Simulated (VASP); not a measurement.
# Ge (Fd-3m) in VASP: single point with PBE

Aim: the single point of Ge with PBE.

Everything below comes from runs of VASP 6.6.1. Logs are shortened: lines on timing, memory, paths and dates and some standing lists are left out, and cuts for length are marked.

## Step 1: The cell of the first run

It takes space group Fd-3m (No. 227, cubic). The conventional cell has a = 5.658 Å, b = 5.658 Å, c = 5.658 Å, α = 90.00°, β = 90.00°, γ = 90.00°. Within 3.2 Å of Ge (site symmetry -43m) lie 4 Ge at 2.45 Å.

## Step 2: Single point, PBE, non-collinear spin, zero start, spin-orbit coupling

INCAR

```
PREC = Accurate
ENCUT = 500
EDIFF = 1E-6
ISMEAR = 0
SIGMA = 0.01
LREAL = F
LASPH = T
NELM = 200
ALGO = Normal
ISIF = 2
LWAVE = F
LCHARG = T
LNONCOLLINEAR = T
MAGMOM = 0 0 0 0 0 0
LORBIT = 11
LSORBIT = T
GGA_COMPAT = F
LORBMOM = T
GGA = PE
LVHAR = T
NBANDS = 40
```

KPOINTS

```
regular mesh
0
Gamma
  6 6 6
```

POSCAR

```
Ge
1.0
    0.0000000000      2.8289100000      2.8289100000
    2.8289100000      0.0000000000      2.8289100000
    2.8289100000      2.8289100000      0.0000000000
Ge
2
Direct
    0.0000000000      0.0000000000      0.0000000000
    0.2500000000      0.2500000000      0.2500000000
```

Potentials or basis: VASP PAW PBE potentials, release 64 (Ge_d).

The run is started by

```sh
cat potpaw_PBE.64/Ge_d/POTCAR > POTCAR
mpirun -np 1 vasp_ncl > vasp.out
```

OUTCAR:

```text
PREC = Accurate
   ENCUT = 500
   EDIFF = 1E-6
   ISMEAR = 0
   LREAL = F
   LASPH = T
   NELM = 200
   ISIF = 2
   LNONCOLLINEAR = T
   LORBIT = 11
   LSORBIT = T
   GGA = PE

 ion  position               nearest neighbor table
   1  0.000  0.000  0.000-   2 2.45   2 2.45   2 2.45   2 2.45
   2  0.250  0.250  0.250-   1 2.45   1 2.45   1 2.45   1 2.45

  LATTYP: Found a face centered cubic cell.
 ALAT       =     5.6578200000

  Lattice vectors:

 A1 = (   0.0000000000,   2.8289100000,   2.8289100000)
 A2 = (   2.8289100000,   0.0000000000,   2.8289100000)
 A3 = (   2.8289100000,   2.8289100000,   0.0000000000)

Analysis of symmetry for initial positions (statically):
=====================================================================
 Subroutine PRICEL returns:
 Original cell was already a primitive cell.

 Routine SETGRP: Setting up the symmetry group for a
 face centered cubic supercell.

 Subroutine GETGRP returns: Found 48 space group operations
 (whereof 24 operations were pure point group operations)
 out of a pool of 48 trial point group operations.

The static configuration has the point symmetry T_d .
 The point group associated with its full space group is O_h .

Analysis of symmetry for dynamics (positions and initial velocities):
=====================================================================
 Subroutine PRICEL returns:
 Original cell was already a primitive cell.

 Routine SETGRP: Setting up the symmetry group for a
 face centered cubic supercell.

 Subroutine GETGRP returns: Found 48 space group operations
 (whereof 24 operations were pure point group operations)
 out of a pool of 48 trial point group operations.

The dynamic configuration has the point symmetry T_d .
 The point group associated with its full space group is O_h .

Analysis of structural, dynamic, and magnetic symmetry:
=====================================================================
 Subroutine PRICEL returns:
 Original cell was already a primitive cell.

 Routine SETGRP: Setting up the symmetry group for a
 face centered cubic supercell.

 Subroutine GETGRP returns: Found 48 space group operations
 (whereof 24 operations were pure point group operations)
 out of a pool of 48 trial point group operations.

The overall configuration has the point symmetry T_d .
 The point group associated with its full space group is O_h .

 Subroutine INISYM returns: Found 48 space group operations
 (whereof 24 operations are pure point group operations),
 and found     1 'primitive' translations

----------------------------------------------------------------------------------------

                                     Primitive cell

  volume of cell :      45.2780

  direct lattice vectors                    reciprocal lattice vectors
     0.000000000  2.828910000  2.828910000    -0.176746521  0.176746521  0.176746521
     2.828910000  0.000000000  2.828910000     0.176746521 -0.176746521  0.176746521
     2.828910000  2.828910000  0.000000000     0.176746521  0.176746521 -0.176746521

  length of vectors
     4.000682889  4.000682889  4.000682889     0.306133954  0.306133954  0.306133954

  position of ions in fractional coordinates (direct lattice)
     0.000000000  0.000000000  0.000000000
     0.250000000  0.250000000  0.250000000

  ion indices of the primitive-cell ions
   primitive index   ion index
                 1           1
                 2           2

----------------------------------------------------------------------------------------

 KPOINTS: regular mesh

Automatic generation of k-mesh.
 Grid dimensions read from file:
 generate k-points for:    6    6    6

 Generating k-lattice:

[... 89 lines left out ...]

 number of electron      28.0000000 magnetization       0.0000000      0.0000000      0.0000000

 number of electron      28.0000022 magnetization       0.0000000     -0.0000000     -0.0000000

 number of electron      28.0000022 magnetization       0.0000000      0.0000000     -0.0000000

 Free energy of the ion-electron system (eV)
  ---------------------------------------------------
  ext. energy  EPLUGINS =         0.00000000
  ---------------------------------------------------
  free energy    TOTEN  =        -8.98297880 eV

  energy without entropy =       -8.98292656  energy(sigma->0) =       -8.98295268

 E-fermi :   5.0987     XC(G=0):  -9.9168

 val. band max:        5.0986976798   @ k =   0.0000   0.0000   0.0000
 cond. band min:       5.0986983181   @ k =   0.0000   0.0000   0.0000
 fundamental gap:      0.0000006383
 Fermi energy:         5.0986979988

 k-point     1 :       0.0000    0.0000    0.0000
  band No.  band energies     occupation
      1     -20.0762      1.00000
      2     -20.0762      1.00000
      3     -20.0762      1.00000
      4     -20.0762      1.00000
      5     -20.0134      1.00000
      6     -20.0134      1.00000
[... 677 lines left out ...]
     39      16.1234      0.00000
     40      16.1234      0.00000

------------------------ aborting loop because EDIFF is reached ----------------------------------------

  FORCE on cell =-STRESS in cart. coord.  units (eV):
  Direction    XX          YY          ZZ          XY          YZ          ZX
  --------------------------------------------------------------------------------------
  -------------------------------------------------------------------------------------
  Total        1.0353331      1.0353331      1.0353331      0.0000000      0.0000000      0.0000000
  in kB       36.6355989     36.6355989     36.6355989      0.0000000      0.0000000      0.0000000
  external PRESSURE =      36.6355989 kB  Pullay stress =       0.0000000 kB

 VOLUME and BASIS-vectors are now :
 -----------------------------------------------------------------------------
  energy-cutoff  :      500.00
  volume of cell :       45.28
      direct lattice vectors                 reciprocal lattice vectors
     0.000000000  2.828910000  2.828910000    -0.176746521  0.176746521  0.176746521
     2.828910000  0.000000000  2.828910000     0.176746521 -0.176746521  0.176746521
     2.828910000  2.828910000  0.000000000     0.176746521  0.176746521 -0.176746521

 POSITION                                       TOTAL-FORCE (eV/Angst)
 -----------------------------------------------------------------------------------
      0.00000      0.00000      0.00000        -0.000000      0.000000      0.000000
      1.41446      1.41446      1.41446         0.000000     -0.000000     -0.000000
 -----------------------------------------------------------------------------------
    total drift:                                0.000000      0.000000      0.000000

  FREE ENERGIE OF THE ION-ELECTRON SYSTEM (eV)
  ---------------------------------------------------
  free  energy   TOTEN  =        -8.9829788033 eV

  energy  without entropy=       -8.9829265635  energy(sigma->0) =       -8.98295268

 orbital moment (x)

 # of ion     p       d       tot
 ----------------------------------------
  1         0.000  -0.000   0.000
  2         0.000  -0.000   0.000
 ----------------------------------------
            0.000  -0.000   0.000

 orbital moment (y)

 # of ion     p       d       tot
 ----------------------------------------
  1         0.000  -0.000   0.000
  2        -0.000  -0.000  -0.000
 ----------------------------------------
            0.000  -0.000   0.000

 orbital moment (z)

 # of ion     p       d       tot
 ----------------------------------------
  1         0.000  -0.000   0.000
  2         0.000   0.000   0.000
 ----------------------------------------
            0.000  -0.000   0.000

 Spin-Orbit-Coupling matrix elements

 Ion:    1  E_soc:     -0.0185165
 l=   1
     0.0000000    -0.0021363    -0.0021363
    -0.0021363     0.0000000    -0.0021363
    -0.0021363    -0.0021363     0.0000000
 l=   2
     0.0000000    -0.0001893     0.0000000    -0.0001893    -0.0007605
    -0.0001893     0.0000000    -0.0005704    -0.0001893    -0.0001901
     0.0000000    -0.0005704     0.0000000    -0.0005704     0.0000000
    -0.0001893    -0.0001893    -0.0005704     0.0000000    -0.0001901
    -0.0007605    -0.0001901     0.0000000    -0.0001901     0.0000000
 l=   3
     0.0000000     0.0000000     0.0000000     0.0000000     0.0000000     0.0000000     0.0000000
     0.0000000     0.0000000     0.0000000     0.0000000     0.0000000     0.0000000     0.0000000
     0.0000000     0.0000000     0.0000000     0.0000000     0.0000000     0.0000000     0.0000000
     0.0000000     0.0000000     0.0000000     0.0000000     0.0000000     0.0000000     0.0000000
     0.0000000     0.0000000     0.0000000     0.0000000     0.0000000     0.0000000     0.0000000
     0.0000000     0.0000000     0.0000000     0.0000000     0.0000000     0.0000000     0.0000000
     0.0000000     0.0000000     0.0000000     0.0000000     0.0000000     0.0000000     0.0000000

 Ion:    2  E_soc:     -0.0185165
 l=   1
     0.0000000    -0.0021363    -0.0021363
    -0.0021363     0.0000000    -0.0021363
    -0.0021363    -0.0021363     0.0000000
 l=   2
     0.0000000    -0.0001893     0.0000000    -0.0001893    -0.0007605
    -0.0001893     0.0000000    -0.0005704    -0.0001893    -0.0001901
     0.0000000    -0.0005704     0.0000000    -0.0005704     0.0000000
    -0.0001893    -0.0001893    -0.0005704     0.0000000    -0.0001901
    -0.0007605    -0.0001901     0.0000000    -0.0001901     0.0000000
 l=   3
     0.0000000     0.0000000     0.0000000     0.0000000     0.0000000     0.0000000     0.0000000
     0.0000000     0.0000000     0.0000000     0.0000000     0.0000000     0.0000000     0.0000000
     0.0000000     0.0000000     0.0000000     0.0000000     0.0000000     0.0000000     0.0000000
     0.0000000     0.0000000     0.0000000     0.0000000     0.0000000     0.0000000     0.0000000
     0.0000000     0.0000000     0.0000000     0.0000000     0.0000000     0.0000000     0.0000000
     0.0000000     0.0000000     0.0000000     0.0000000     0.0000000     0.0000000     0.0000000
     0.0000000     0.0000000     0.0000000     0.0000000     0.0000000     0.0000000     0.0000000

 total charge

# of ion       s       p       d       tot
------------------------------------------
    1        1.126   1.270  10.024  12.420
    2        1.126   1.270  10.024  12.420
--------------------------------------------------
tot          2.253   2.541  20.047  24.841

 magnetization (x)

# of ion       s       p       d       tot
------------------------------------------
    1        0.000   0.000   0.000   0.000
    2       -0.000   0.000  -0.000   0.000
--------------------------------------------------
tot         -0.000   0.000  -0.000   0.000

 magnetization (y)

# of ion       s       p       d       tot
------------------------------------------
    1       -0.000   0.000   0.000  -0.000
    2        0.000   0.000   0.000   0.000
--------------------------------------------------
tot         -0.000   0.000   0.000   0.000

 magnetization (z)

# of ion       s       p       d       tot
------------------------------------------
    1       -0.000   0.000   0.000   0.000
    2       -0.000   0.000   0.000   0.000
--------------------------------------------------
tot         -0.000   0.000   0.000   0.000
```

Run time: 97 s. Hardware: 1 thread of Intel Xeon 8481C, shared host; peak memory 0.28 GiB.

Results:

```
Free energy                                           : -8.9830 eV
Pressure                                              : 3.7 GPa
Net moment                                            : 0.00 μB per cell
Valence electrons inside the program's atomic spheres : Ge 12.42
```

Moments on the atoms (μB; x, y, z):
```
Ge  0.00 0.00 0.00
Ge  0.00 0.00 0.00
```

Caveat: the cell stands under pressure.
